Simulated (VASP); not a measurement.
AlC, 4 atoms in the cell. The structure is trigonal, space group P-3m1 (No. 164). Conventional cell: a = 3.127 Å, b = 3.127 Å, c = 5.784 Å, α = 90.00°, β = 90.00°, γ = 120.00°. Al (site symmetry 3m) has 3 C at 2.07 Å within 2.7 Å. C (site symmetry 3m) has 1 C at 1.35 Å within 1.8 Å. 

```yaml
Program: VASP 6.6.1
Task: single point
Functional: PBE
Potentials_or_basis: VASP PAW PBE potentials, release 64 (Al, C)
Cutoff: 600 eV
k_mesh: 7 × 7 × 3
Occupations: gaussian, width 0.2 eV
Spin: no spin polarisation
Dipole_correction: no
Further_INCAR_settings: ALGO = Normal; EDIFF = 1e-06; NBANDS = 15
```

Potentials or basis: VASP PAW PBE potentials, release 64 (Al, C).

The run is started by

```bash
$ cat potpaw_PBE.64/Al/POTCAR potpaw_PBE.64/C/POTCAR > POTCAR
$ mpirun -np 1 vasp_std > vasp.out
```

Hardware: 1 thread of Intel(R) Xeon(R) Processor (Emerald Rapids), on a shared host.

Question: How long does it take, and how much memory?

Answer: Run time: 14 s on 1 thread of Intel(R) Xeon(R) Processor (Emerald Rapids) (shared host), peak memory 0.18 GiB. Counts: scf iterations 12, k points 20.
